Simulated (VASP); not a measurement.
Set up this calculation in VASP 6.6.1, as the native input.

| Quantity | Value |
| --- | --- |
| Task | single point |
| Functional | PBE |
| Potentials or basis | VASP PAW PBE potentials, release 64 (Ru_pv) |
| Cutoff | 500 eV |
| k mesh | 18 × 18 × 10 |
| Occupations | gaussian, width 0.1 eV |
| Spin | no spin polarisation |
| Dipole correction | no |
| Further INCAR settings | ALGO = Normal; EDIFF = 1e-06; NBANDS = 21 |

The structure of Ru lies in POSCAR:

```
Ru
1.0
    2.7199783864      0.0000000000      0.0000000000
   -1.3599891932      2.3555703803      0.0000000000
    0.0000000000      0.0000000000      4.2967982611
Ru
2
Direct
    0.3333333333      0.6666666667      0.2500000000
    0.6666666667      0.3333333333      0.7500000000
```

The input as run:

INCAR

```
SYSTEM = Ru
  ALGO = Normal
  EDIFF = 1E-6
  ENCUT = 500
  GGA = PE
  GGA_COMPAT = .False.
  ISIF = 2
  ISMEAR = 0
  LASPH = .True.
  LCHARG = .False.
  LREAL = .False.
  LWAVE = .False.
  NBANDS = 21
  NELM = 120
  PREC = Accurate
  SIGMA = 0.1
```

KPOINTS

```
k-points
0
Gamma
  18 18 10
  0 0 0
```

Potentials or basis: VASP PAW PBE potentials, release 64 (Ru_pv).

Run with:

```sh
$ cat potpaw_PBE.64/Ru_pv/POTCAR > POTCAR
$ mpirun -np 1 vasp_std > vasp.out
```

It gave:

```yaml
Pressure: -0.1 GPa
Band_gap_on_the_k_mesh: zero (bands 14 and 15 overlap by 3.07 eV)
```

Run time: 64 s on 1 thread of Intel Xeon 8481C, on a shared host, peak memory 0.21 GiB.
